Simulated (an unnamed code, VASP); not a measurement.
# Two plane-wave programs on Os3N2

File INCAR:

```
SYSTEM = Os3N2
PREC = Accurate
ENCUT = 520
EDIFF = 1E-7
ISMEAR = 0
SIGMA = 0.1
LREAL = .FALSE.
LASPH = .TRUE.
NELM = 150
ALGO = Normal
ISIF = 2
LWAVE = .FALSE.
LCHARG = .TRUE.
ISPIN = 2
MAGMOM = 1 1 1 0 0
LORBIT = 11
LMAXMIX = 4
GGA = PE
LELF = .TRUE.
LVHAR = .TRUE.
NBANDS = 29
```

The input KPOINTS:

```
Automatic mesh
0
G
  6 6 4
  0 0 0
```

POSCAR

```
Os3N2
1.0
    3.3974911626      0.0000000000      0.0000000000
   -1.6987455813      2.9423136560      0.0000000000
    0.0000000000      0.0000000000      5.2859443723
Os N
3 2
Direct
    0.0000000000      0.0000000000      0.0000000000
    0.3333333333      0.6666666667      0.6450000000
    0.6666666667      0.3333333333      0.3550000000
    0.3333333333      0.6666666667      0.2450000000
    0.6666666667      0.3333333333      0.7550000000
```

Input for the unnamed code:

```yaml
crystal:
  lattice:
    - [3.3974911626, 0.0, 0.0]
    - [-1.6987455813, 2.942313656, 0.0]
    - [0.0, 0.0, 5.2859443723]
  atoms:
    - { symbol: Os, position: [0.0, 0.0, 0.0], spin: 1.0 }
    - { symbol: Os, position: [0.3333333333, 0.6666666667, 0.645], spin: 1.0 }
    - { symbol: Os, position: [0.6666666667, 0.3333333333, 0.355], spin: 1.0 }
    - { symbol: "N", position: [0.3333333333, 0.6666666667, 0.245] }
    - { symbol: "N", position: [0.6666666667, 0.3333333333, 0.755] }
basis:
  ecutwfc: 420
kpoints:
  mp_grid: { grid: [6, 6, 4] }
hamiltonian:
  xc: pbe
scf:
  occupations: { method: gaussian, width: 0.1 }
  lower_state_search: "off"
output:
  forces: true
  stress: true
  eigenvalues: true
  populations: true
magnetization:
  spin_polarized: true
```

Alike in both runs: task single point; functional PBE; k mesh 6 × 6 × 4; occupations gaussian, width 0.1 eV; collinear spin.

|  | VASP | unnamed code |
| --- | --- | --- |
| version | VASP 6.6.1 | unnamed code |
| potentials or method | VASP PAW PBE potentials, release 64 (Os, N) | scalar-relativistic, plane waves, PAW |
| plane-wave cutoff (eV) | 520 | 420 |
| valence electrons in the cell | 34 | 58 |

|  | VASP | unnamed code | unnamed code less VASP |
| --- | --- | --- | --- |
| gap on the k mesh at the Fermi level (eV) | none | none | - |
| rms of the force components (eV/Å) | 1.654 | 1.614 | -0.0401 |
| net moment per atom (μB) | 0.00 | 0.00 | 0.000 |

Atom by atom the forces differ by 0.073 eV/Å (rms over components). A gap of «none» marks a metal or a gap that the smearing closes. With one functional, cell and mesh, what is left measures potentials, basis and numerics. VASP's potentials hold 34 valence electrons a cell and the unnamed code's 58, so a difference there can come from the potentials and not from the codes. The unnamed code's warnings: seeded moment not kept.

Spin-orbit coupling is off throughout.

Time and hardware:

|  | unnamed code | VASP |
| --- | --- | --- |
| wall time | 7.8 s | not given |
| run on | 1 thread | 1 core |
| processor | Arm Neoverse V2 | virtual AMD Turin |
| launch command | `dft run input.yaml --threads 1 --pin off --max-ram 2560MiB --backend cpu --events-out ev --progress --plain --runs-dir out` | `mpirun -np 1 vasp_std > vasp.out` |

Each run was timed once on a host shared with other jobs, which can slow it. A time includes anything else that the run computed. The unnamed code was a development build. These times show the scale of the cost.
